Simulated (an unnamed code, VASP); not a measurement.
**In2Se in VASP and in the unnamed code**

```
In Se
1.0
    -2.93595    2.93595    4.59164
     2.93595   -2.93595    4.59164
     2.93595    2.93595   -4.59164
In Se
4 2
Cartesian
  0.0000 0.0000 2.9191
  2.9359 0.0000 0.6232
  2.9359 0.0000 3.9684
  0.0000 0.0000 6.2642
  0.0000 0.0000 0.0000
  0.0000 2.9359 2.2958
```

Alike in both runs: functional PBE; k mesh 10 × 10 × 10; occupations gaussian, width 0.1 eV; no spin polarisation.

The unnamed code relaxed the structure, and its values are those at the end. VASP's run is a single point on that final structure, the one shown.

|  | VASP | unnamed code |
| --- | --- | --- |
| version | VASP 6.6.1 | unnamed code |
| potentials or method | VASP PAW PBE potentials, release 64 (In_d, Se), cutoff 520 eV | scalar-relativistic, plane waves, PAW |
| valence electrons in the cell | 64 | 84 |

VASP gave:

```
gap on the k mesh at the Fermi level (eV) : none
pressure (GPa)                            : 0.0
rms of the force components (eV/Å)        : 0.003
```

Q: Which values does the unnamed code return?

A: gap on the k mesh at the Fermi level (eV): none; pressure (GPa): 0.0; rms of the force components (eV/Å): 0.002.

A gap of «none» marks a metal or a gap that the smearing closes. VASP's potentials hold 64 valence electrons a cell and the unnamed code's 84, so a difference there can come from the potentials and not from the codes.

How long it took:

|  | VASP | unnamed code |
| --- | --- | --- |
| wall time | not given | 224 s |
| run on | 1 core | 1 thread |
| processor | AMD EPYC 7R43 (Zen 3) | Intel Xeon Platinum 8488C (Sapphire Rapids) |
| launch command | `mpirun -np 1 vasp_std > vasp.out` | `dft run input.yaml --threads 1 --pin off --max-ram 2560MiB --backend cpu --events-out ev --progress --plain --runs-dir out` |

Each time is that of a single run on a shared host, so it is rough. The unnamed code's time covers its whole relaxation, of 4 steps. The unnamed code was a development build. These times show the scale of the cost.
